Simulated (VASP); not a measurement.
# Ba2CeSnO6 (P1) in VASP: single point with PBE+U

Aim: the single point of Ba2CeSnO6 with PBE+U.

Program: VASP 6.6.1. These are calculated values, not measurements. Logs are shortened: lines on timing, memory, paths and dates and some standing lists are left out, and cuts for length are marked.

### Step 1. The cell of the first run

The typed cell holds 20 atoms: a = 6.113 Å, b = 6.113 Å, c = 8.645 Å, α = 90.00°, β = 90.00°, γ = 90.00°.

### Step 2. Single point, PBE+U

INCAR

```
SYSTEM = Ba2CeSnO6
PREC = Accurate ; ENCUT = 600
EDIFF = 1E-6 ; ISMEAR = 0
SIGMA = 0.02 ; LREAL = .False.
LASPH = .True. ; NELM = 200
ALGO = Normal ; ISIF = 2
LWAVE = .False. ; LCHARG = .False.
LMAXMIX = 6 ; LDAU = .True.
LDAUTYPE = 2 ; LDAUL = -1 3 -1 -1
LDAUU = 0 4 0 0 ; LDAUJ = 0 0 0 0
LDAUPRINT = 1 ; GGA = PE
NBANDS = 98 ; GGA_COMPAT = .False.
```

KPOINTS

```
Automatic mesh
0
Gamma
  2 2 2
  0.5 0.5 0.5
```

POSCAR

```
Ba2CeSnO6
1.0
    0.0000000000     -4.3224168902      4.3224168902
    0.0000000000      4.3224168902      4.3224168902
   -8.6448337804      0.0000000000      0.0000000000
Ba Ce O Sn
4 2 12 2
Direct
   -0.0003690116      0.5021114518      0.7509424751
    0.4997024687      0.0020785971      0.2509915515
   -0.0043723781      0.4978778962      0.2521583470
    0.4959149705     -0.0021570544      0.7521546704
   -0.0022088943      0.0000217831      0.0015826007
    0.4976482543      0.5000246806      0.5015823791
    0.0101172048     -0.0284056774      0.7439054374
    0.5103015596      0.4715308282      0.2439023124
   -0.0148201200      0.0286581679      0.2592571028
    0.4852978003      0.5285992625      0.7592890228
    0.2697879610      0.7886334894      0.4831114491
    0.7701158882      0.2888523755      0.9831346446
    0.7255491248      0.2115025886      0.5200776272
    0.2254799088      0.7112915904      1.0200371422
    0.7864866840      0.7276293579      0.4930905863
    0.2868608734      0.2273416493      0.9930904428
    0.2087485892      0.2725750111      0.5100812458
    0.7087138122      0.7727046477      1.0101510358
   -0.0023195554      0.0000654236      0.5015694142
    0.4977565586      0.5000250415      1.0015894458
```

Potentials or basis: VASP PAW PBE potentials, release 64 (Ba_sv, Ce, O, Sn_d).

Run with:

```console
cat potpaw_PBE.64/Ba_sv/POTCAR potpaw_PBE.64/Ce/POTCAR potpaw_PBE.64/O/POTCAR potpaw_PBE.64/Sn_d/POTCAR > POTCAR
mpirun -np 1 vasp_std > vasp.out
```

OUTCAR:

```text
SYSTEM = Ba2CeSnO6
   PREC = Accurate
   ENCUT = 600
   EDIFF = 1E-6
   ISMEAR = 0
   LREAL = .False.
   LASPH = .True.
   NELM = 200
   ISIF = 2
   GGA = PE

 ion  position               nearest neighbor table
   1  1.000  0.502  0.751-  12 2.77  17 2.82   7 2.87  15 2.93  10 2.97  14 2.99  10 3.15  13 3.15
                            16 3.21   7 3.24  18 3.30  11 3.34  19 3.73   6 3.73   5 3.74  20 3.74
   2  0.500  0.002  0.251-  11 2.78  18 2.82   8 2.87  16 2.93   9 2.97  13 2.99   9 3.15  14 3.16
                            15 3.20   8 3.24  17 3.30  12 3.34  20 3.73   5 3.73   6 3.74  19 3.74
   3  0.996  0.498  0.252-  14 2.78  15 2.82   9 2.87  17 2.93   8 2.97  12 2.99   8 3.15  11 3.15
                            18 3.21   9 3.25  16 3.30  13 3.34  19 3.73   6 3.73   5 3.74  20 3.74
   4  0.496  0.998  0.752-  13 2.78  16 2.82  10 2.87  18 2.93   7 2.97  11 2.99   7 3.15  12 3.16
                            17 3.21  10 3.25  15 3.30  14 3.34  20 3.73   5 3.73   6 3.74  19 3.74
   5  0.998  0.000  0.002-   7 2.24   9 2.24  16 2.25  18 2.25  14 2.25  12 2.25   2 3.73   4 3.73
                             3 3.74   1 3.74   4 3.75   2 3.75   3 3.76   1 3.76
   6  0.498  0.500  0.502-   8 2.24  10 2.24  17 2.25  15 2.25  13 2.25  11 2.25   1 3.73   3 3.73
                             4 3.74   2 3.74   1 3.75   3 3.75   2 3.76   4 3.76
   7  0.010  0.972  0.744-  19 2.10   5 2.24   1 2.87   4 2.97   4 3.15   1 3.24
   8  0.510  0.472  0.244-  20 2.10   6 2.24   2 2.87   3 2.97   3 3.15   2 3.24
   9  0.985  0.029  0.259-  19 2.10   5 2.24   3 2.87   2 2.97   2 3.15   3 3.25
  10  0.485  0.529  0.759-  20 2.10   6 2.24   4 2.87   1 2.97   1 3.15   4 3.25
  11  0.270  0.789  0.483-  19 2.11   6 2.25   2 2.78   4 2.99   3 3.15   1 3.34
  12  0.770  0.289  0.983-  20 2.11   5 2.25   1 2.77   3 2.99   4 3.16   2 3.34
  13  0.726  0.212  0.520-  19 2.11   6 2.25   4 2.78   2 2.99   1 3.15   3 3.34
  14  0.225  0.711  0.020-  20 2.11   5 2.25   3 2.78   1 2.99   2 3.16   4 3.34
  15  0.786  0.728  0.493-  19 2.11   6 2.25   3 2.82   1 2.93   2 3.20   4 3.30
  16  0.287  0.227  0.993-  20 2.11   5 2.25   4 2.82   2 2.93   1 3.21   3 3.30
  17  0.209  0.273  0.510-  19 2.11   6 2.25   1 2.82   3 2.93   4 3.21   2 3.30
  18  0.709  0.773  0.010-  20 2.11   5 2.25   2 2.82   4 2.93   3 3.21   1 3.30
  19  0.998  0.000  0.502-   9 2.10   7 2.10  17 2.11  15 2.11  11 2.11  13 2.11   3 3.73   1 3.73
                             2 3.74   4 3.74   1 3.75   3 3.75   4 3.76   2 3.76
  20  0.498  0.500  0.002-  10 2.10   8 2.10  16 2.11  18 2.11  14 2.11  12 2.11   4 3.73   2 3.73
                             3 3.74   1 3.74   2 3.75   4 3.75   1 3.76   3 3.76

  LATTYP: Found a simple tetragonal cell.
 ALAT       =     6.1128205884
 C/A-ratio  =     1.4142135624

  Lattice vectors:

 A1 = (   0.0000000000,  -4.3224168902,   4.3224168902)
 A2 = (   0.0000000000,   4.3224168902,   4.3224168902)
 A3 = (  -8.6448337804,   0.0000000000,   0.0000000000)

Analysis of symmetry for initial positions (statically):
=====================================================================
 Subroutine PRICEL returns:
 Original cell was already a primitive cell.

 Routine SETGRP: Setting up the symmetry group for a
 simple tetragonal supercell.

 Subroutine GETGRP returns: Found  1 space group operations
 (whereof  1 operations were pure point group operations)
 out of a pool of 16 trial point group operations.

The static configuration has the point symmetry C_1 .

Analysis of symmetry for dynamics (positions and initial velocities):
=====================================================================
 Subroutine PRICEL returns:
 Original cell was already a primitive cell.

 Routine SETGRP: Setting up the symmetry group for a
 simple tetragonal supercell.

 Subroutine GETGRP returns: Found  1 space group operations
 (whereof  1 operations were pure point group operations)
[... 202 lines left out ...]

 onsite density matrix

spin component  1

  0.0753 -0.0012  0.0287  0.0063  0.0075  0.0085 -0.0007
 -0.0012  0.0030  0.0016  0.0004 -0.0059 -0.0049 -0.0044
  0.0287  0.0016  0.0594 -0.0083 -0.0006  0.0066  0.0071
  0.0063  0.0004 -0.0083  0.0982  0.0025 -0.0004  0.0026
  0.0075 -0.0059 -0.0006  0.0025  0.0601  0.0017 -0.0336
  0.0085 -0.0049  0.0066 -0.0004  0.0017  0.0362 -0.0020
 -0.0007 -0.0044  0.0071  0.0026 -0.0336 -0.0020  0.0774

spin component  2

  0.0753 -0.0012  0.0287  0.0063  0.0075  0.0085 -0.0007
 -0.0012  0.0030  0.0016  0.0004 -0.0059 -0.0049 -0.0044
  0.0287  0.0016  0.0594 -0.0083 -0.0006  0.0066  0.0071
  0.0063  0.0004 -0.0083  0.0982  0.0025 -0.0004  0.0026
  0.0075 -0.0059 -0.0006  0.0025  0.0601  0.0017 -0.0336
  0.0085 -0.0049  0.0066 -0.0004  0.0017  0.0362 -0.0020
 -0.0007 -0.0044  0.0071  0.0026 -0.0336 -0.0020  0.0774

 occupancies and eigenvectors

  o =  0.0005  v =  0.0105  0.9632 -0.0648 -0.0178  0.1691  0.1397  0.1398  0.0000  0.0000  0.0000  0.0000  0.0000  0.0000  0.0000      0.0000  0.0000  0.0000  0.0000  0.0000  0.0000  0.0000  0.0000  0.0000  0.0000  0.0000  0.0000  0.0000  0.0000
  o =  0.0005  v =  0.0000  0.0000  0.0000  0.0000  0.0000  0.0000  0.0000  0.0105  0.9632 -0.0648 -0.0178  0.1691  0.1397  0.1398      0.0000  0.0000  0.0000  0.0000  0.0000  0.0000  0.0000  0.0000  0.0000  0.0000  0.0000  0.0000  0.0000  0.0000
  o =  0.0348  v = -0.2899 -0.1117  0.3306  0.0263  0.6879 -0.3383  0.4537  0.0000  0.0000  0.0000  0.0000  0.0000  0.0000  0.0000      0.0000  0.0000  0.0000  0.0000  0.0000  0.0000  0.0000  0.0000  0.0000  0.0000  0.0000  0.0000  0.0000  0.0000
  o =  0.0348  v =  0.0000  0.0000  0.0000  0.0000  0.0000  0.0000  0.0000 -0.2899 -0.1117  0.3306  0.0263  0.6879 -0.3383  0.4537      0.0000  0.0000  0.0000  0.0000  0.0000  0.0000  0.0000  0.0000  0.0000  0.0000  0.0000  0.0000  0.0000  0.0000
  o =  0.0350  v =  0.4784  0.0645 -0.4204 -0.1112  0.0063 -0.7578  0.0598  0.0000  0.0000  0.0000  0.0000  0.0000  0.0000  0.0000      0.0000  0.0000  0.0000  0.0000  0.0000  0.0000  0.0000  0.0000  0.0000  0.0000  0.0000  0.0000  0.0000  0.0000
  o =  0.0350  v =  0.0000  0.0000  0.0000  0.0000  0.0000  0.0000  0.0000  0.4784  0.0645 -0.4204 -0.1112  0.0063 -0.7578  0.0598      0.0000  0.0000  0.0000  0.0000  0.0000  0.0000  0.0000  0.0000  0.0000  0.0000  0.0000  0.0000  0.0000  0.0000
  o =  0.0351  v = -0.2569  0.2353  0.5743  0.1263 -0.3490 -0.5126 -0.3851  0.0000  0.0000  0.0000  0.0000  0.0000  0.0000  0.0000      0.0000  0.0000  0.0000  0.0000  0.0000  0.0000  0.0000  0.0000  0.0000  0.0000  0.0000  0.0000  0.0000  0.0000
  o =  0.0351  v =  0.0000  0.0000  0.0000  0.0000  0.0000  0.0000  0.0000 -0.2569  0.2353  0.5743  0.1263 -0.3490 -0.5126 -0.3851      0.0000  0.0000  0.0000  0.0000  0.0000  0.0000  0.0000  0.0000  0.0000  0.0000  0.0000  0.0000  0.0000  0.0000
  o =  0.0995  v =  0.0000  0.0000  0.0000  0.0000  0.0000  0.0000  0.0000 -0.7135  0.0138 -0.6159  0.2471  0.0169 -0.1563 -0.1601      0.0000  0.0000  0.0000  0.0000  0.0000  0.0000  0.0000  0.0000  0.0000  0.0000  0.0000  0.0000  0.0000  0.0000
  o =  0.0995  v = -0.7135  0.0138 -0.6159  0.2471  0.0169 -0.1563 -0.1601  0.0000  0.0000  0.0000  0.0000  0.0000  0.0000  0.0000      0.0000  0.0000  0.0000  0.0000  0.0000  0.0000  0.0000  0.0000  0.0000  0.0000  0.0000  0.0000  0.0000  0.0000
  o =  0.1001  v =  0.0000  0.0000  0.0000  0.0000  0.0000  0.0000  0.0000  0.2502 -0.0049  0.0248  0.9412 -0.0727  0.0218  0.2125      0.0000  0.0000  0.0000  0.0000  0.0000  0.0000  0.0000  0.0000  0.0000  0.0000  0.0000  0.0000  0.0000  0.0000
  o =  0.1001  v =  0.2502 -0.0049  0.0248  0.9412 -0.0727  0.0218  0.2125  0.0000  0.0000  0.0000  0.0000  0.0000  0.0000  0.0000      0.0000  0.0000  0.0000  0.0000  0.0000  0.0000  0.0000  0.0000  0.0000  0.0000  0.0000  0.0000  0.0000  0.0000
  o =  0.1047  v =  0.2220 -0.0081 -0.0019  0.1543  0.6089  0.0643 -0.7429  0.0000  0.0000  0.0000  0.0000  0.0000  0.0000  0.0000      0.0000  0.0000  0.0000  0.0000  0.0000  0.0000  0.0000  0.0000  0.0000  0.0000  0.0000  0.0000  0.0000  0.0000
  o =  0.1047  v =  0.0000  0.0000  0.0000  0.0000  0.0000  0.0000  0.0000  0.2220 -0.0081 -0.0019  0.1543  0.6089  0.0643 -0.7429      0.0000  0.0000  0.0000  0.0000  0.0000  0.0000  0.0000  0.0000  0.0000  0.0000  0.0000  0.0000  0.0000  0.0000

 number of electron     163.9999984 magnetization

 Free energy of the ion-electron system (eV)
  ---------------------------------------------------
  ext. energy  EPLUGINS =         0.00000000
  ---------------------------------------------------
  free energy    TOTEN  =      -137.36660591 eV

  energy without entropy =     -137.36660591  energy(sigma->0) =     -137.36660591

 E-fermi :   3.3959     XC(G=0): -10.4510

 val. band max:        3.2029202842   @ k =  -0.2500  -0.2500   0.2500
 cond. band min:       6.0411392080   @ k =  -0.2500   0.2500   0.2500
 fundamental gap:      2.8382189239
 Fermi energy:         3.3958773727

 k-point     1 :       0.2500    0.2500    0.2500
  band No.  band energies     occupation
      1     -29.7578      2.00000
      2     -29.7573      2.00000
      3     -22.0025      2.00000
      4     -21.9808      2.00000
      5     -21.9734      2.00000
      6     -21.9525      2.00000
[... 377 lines left out ...]
     93       6.2335      0.00000
     94       6.2861      0.00000
 [bands above 94 left out]

------------------------ aborting loop because EDIFF is reached ----------------------------------------

  FORCE on cell =-STRESS in cart. coord.  units (eV):
  Direction    XX          YY          ZZ          XY          YZ          ZX
  --------------------------------------------------------------------------------------
  -------------------------------------------------------------------------------------
  Total        3.1527013      0.5354915      1.1148326     -0.5775884      0.1609989      0.5708921
  in kB       15.6370008      2.6559703      5.5294289     -2.8647656      0.7985342      2.8315530
  external PRESSURE =       7.9408000 kB  Pullay stress =       0.0000000 kB

 VOLUME and BASIS-vectors are now :
 -----------------------------------------------------------------------------
  energy-cutoff  :      600.00
  volume of cell :      323.03
      direct lattice vectors                 reciprocal lattice vectors
     0.000000000 -4.322416890  4.322416890     0.000000000 -0.115676024  0.115676024
     0.000000000  4.322416890  4.322416890     0.000000000  0.115676024  0.115676024
    -8.644833780  0.000000000  0.000000000    -0.115676024  0.000000000  0.000000000

 POSITION                                       TOTAL-FORCE (eV/Angst)
 -----------------------------------------------------------------------------------
     -6.49177     -2.15049      6.49116        -0.002200      0.001217     -0.002546
     -2.16978     -2.15094      2.16891        -0.002015      0.001852     -0.003253
     -2.17987     -2.15148      6.45555         0.001348     -0.000851      0.005676
     -6.50225      2.16954      6.45664         0.000955      0.001433      0.003196
     -0.01368     -4.31277      4.31296         0.000626      0.001761      0.000403
     -4.33610      0.01027      4.31236         0.000038      0.000404      0.001528
[... 12 lines left out ...]
     -4.33598     -4.31211      4.31267        -0.001492     -0.000815     -0.000523
     -0.01374      0.00981      4.31283        -0.000397     -0.000098     -0.000286
 -----------------------------------------------------------------------------------
    total drift:                               -0.000637      0.001110     -0.000820

  FREE ENERGIE OF THE ION-ELECTRON SYSTEM (eV)
  ---------------------------------------------------
  free  energy   TOTEN  =      -137.3666059103 eV

  energy  without entropy=     -137.3666059103  energy(sigma->0) =     -137.36660591
```

Wall time 12 min (1 thread of Intel Xeon 8259CL, shared host); peak memory 0.53 GiB.

Results:

- Free energy: -137.3666 eV
- Pressure: 0.8 GPa
- Largest force: 0.165 eV/Å
- Band gap on the k mesh: 2.84 eV

Forces on the atoms (eV/Å):
```
Ba  -0.002  0.001 -0.003
Ba  -0.002  0.002 -0.003
Ba   0.001 -0.001  0.006
Ba   0.001  0.001  0.003
Ce   0.001  0.002  0.000
Ce   0.000  0.000  0.002
O    0.164  0.009  0.007
O    0.163  0.010  0.007
O   -0.165 -0.011 -0.008
O   -0.162 -0.010 -0.008
O   -0.014  0.141 -0.026
O   -0.014  0.140 -0.027
O    0.015 -0.142  0.025
O    0.014 -0.142  0.025
O   -0.008  0.021  0.139
O   -0.008  0.023  0.139
O    0.008 -0.022 -0.139
O    0.010 -0.023 -0.140
Sn  -0.001 -0.001 -0.001
Sn   0.000  0.000  0.000
```

Levels at points of the mesh, in eV from the valence-band top:
```tsv
k point	band 79	band 80	band 81	band 82	band 83	band 84	band 85	band 86
(0.25, 0.25, 0.25)	-0.20	-0.12	-0.08	-0.03	2.84	2.85	2.89	2.89
```

Eigenvalues of the final occupation matrices:
| site | spin | trace | eigenvalues |
| --- | --- | --- | --- |
| site 5 f | 1 | 0.41 | 0.00 0.03 0.04 0.04 0.10 0.10 0.10 |
| site 5 f | 2 | 0.41 | 0.00 0.03 0.04 0.04 0.10 0.10 0.10 |
| site 6 f | 1 | 0.41 | 0.00 0.03 0.04 0.04 0.10 0.10 0.10 |
| site 6 f | 2 | 0.41 | 0.00 0.03 0.04 0.04 0.10 0.10 0.10 |

Caveat: spin-orbit coupling is left out, which moves the levels of the heavy elements; a shifted mesh leaves out Γ, where band edges can lie.
